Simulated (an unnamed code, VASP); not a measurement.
# KBr in VASP and in the unnamed code

POSCAR

```
KBr
1.0
    0.0000000000      3.6882992699      3.6882992699
    3.6882992699      0.0000000000      3.6882992699
    3.6882992699      3.6882992699      0.0000000000
K Br
1 1
Direct
    0.0000000000      0.0000000000      0.0000000000
    0.2500000000      0.2500000000      0.2500000000
```

The input INCAR.step1:

```
SYSTEM = KBr
ALGO = Normal ; EDIFF = 1E-5
ENCUT = 520 ; GGA = PE
ISIF = 2 ; ISMEAR = 0
LASPH = .TRUE. ; LCHARG = .FALSE.
LREAL = .FALSE. ; LWAVE = .TRUE.
NBANDS = 15 ; NELM = 100
PREC = Accurate ; SIGMA = 0.01
```

Contents of INCAR.step2:

```
SYSTEM = KBr
ALGO = Normal ; EDIFF = 1E-7
ENCUT = 520 ; GGA = PE
HFSCREEN = 0.2079 ; ISIF = 2
ISMEAR = 0 ; ISTART = 1
LASPH = .TRUE. ; LCHARG = .FALSE.
LHFCALC = .TRUE. ; LREAL = .FALSE.
LWAVE = .FALSE. ; NBANDS = 15
NELM = 100 ; PREC = Accurate
PRECFOCK = Normal ; SIGMA = 0.01
```

The input KPOINTS:

```
k-points
0
G
  4 4 4
  0 0 0
```

Input for the unnamed code:

```yaml
crystal:
  lattice:
    - [0.0, 3.6882992699, 3.6882992699]
    - [3.6882992699, 0.0, 3.6882992699]
    - [3.6882992699, 3.6882992699, 0.0]
  atoms:
    - { symbol: K, position: [0.0, 0.0, 0.0] }
    - { symbol: Br, position: [0.25, 0.25, 0.25] }
kpoints:
  mp_grid: { grid: [4, 4, 4] }
  band_path:
    path:
      - [0.0, 0.0, 0.0]
      - [-0.5, -0.5, 0.0]
      - [-0.375, -0.375, 0.25]
      - [-0.375, 0.0, 0.375]
      - [0.0, 0.0, 0.5]
      - [-0.5, -0.25, 0.25]
      - [0.0, 0.229167, -0.25]
    npoints: 1
hamiltonian:
  xc: hse06
scf:
  occupations: { method: fixed }
  n_extra_bands: 4
output:
  forces: true
  stress: true
  eigenvalues: true
```

Alike in both runs: task single point; functional HSE06; k mesh 4 × 4 × 4; no spin polarisation.

```csv
,VASP,unnamed code
version,VASP 6.6.1,unnamed code
potentials or method,"VASP PAW PBE potentials, release 64 (K_sv, Br)","plane waves, PAW"
plane-wave cutoff (eV),520,420
occupations,"gaussian, width 0.01 eV",fixed
valence electrons in the cell,16,16
```

```csv
,VASP,unnamed code,unnamed code less VASP
gap on the k mesh at the Fermi level (eV),5.39,5.39,+0.001
pressure (GPa),0.2,0.1,-0.01
```

The unnamed code's warnings: stress exchange threshold loose, stress scf threshold loose.

Cost of the runs:

|  | VASP | unnamed code |
| --- | --- | --- |
| wall time | not given | 15 s |
| run on | 1 core | 4 threads |
| processor | Intel Xeon Platinum 8488C (Sapphire Rapids) | Intel Xeon at 2.6 GHz (Ice Lake) |
| launch command | `mpirun -np 1 vasp_std > vasp.out` | `dft run input.yaml --threads 4 --pin off --max-ram 3686MiB --backend cpu --events-out ev --progress --plain --runs-dir out` |

Each time is that of a single run on a host shared with other jobs, which can slow it. A run may also have computed things that aren't shown. The unnamed code was a development build. These times show the scale of the cost.
